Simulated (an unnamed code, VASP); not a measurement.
## One calculation of Zr2Si2C, two programs

```
Zr Si C
1.0
     4.63671    0.00000    0.00000
    -2.31835    4.01551    0.00000
     0.00000    0.00000    6.12599
Zr Si C
2 2 1
Direct
  0.66667 0.33333 0.50000
  0.33333 0.66667 0.50000
  0.00000 0.00000 0.71342
  0.00000 0.00000 0.28658
  0.00000 0.00000 0.00000
```

Alike in both runs: functional PBE; k mesh 6 × 6 × 4; occupations gaussian, width 0.1 eV; no spin polarisation.

The unnamed code relaxed the structure, and its values are those at the end. VASP's run is a single point on that final structure, the one shown.

```csv
,VASP,unnamed code
version,VASP 6.6.1,unnamed code
potentials or method,"VASP PAW PBE potentials, release 64 (Zr_sv, Si, C)","scalar-relativistic, plane waves, PAW"
plane-wave cutoff (eV),520,420
valence electrons in the cell,36,36
```

```tsv
	VASP	unnamed code	unnamed code less VASP
gap on the k mesh at the Fermi level (eV)	none	none	-
pressure (GPa)	0.0	0.0	-0.02
```

A gap of «none» marks a metal or a gap that the smearing closes. With one functional, cell and mesh, what is left measures potentials, basis and numerics.

Run times:

|  | unnamed code | VASP |
| --- | --- | --- |
| wall time | 16 s | not given |
| run on | 1 thread | 1 core |
| processor | AMD EPYC 9R45 (Zen 5) | virtual AMD Turin |
| launch command | `dft run input.yaml --threads 1 --pin off --max-ram 2560MiB --backend cpu --events-out ev --progress --plain --runs-dir out` | `mpirun -np 1 vasp_std > vasp.out` |

Each run was timed once on a host shared with other jobs, which can slow it. The unnamed code's time covers its whole relaxation, of 10 steps. The unnamed code was a development build. These times show the scale of the cost.
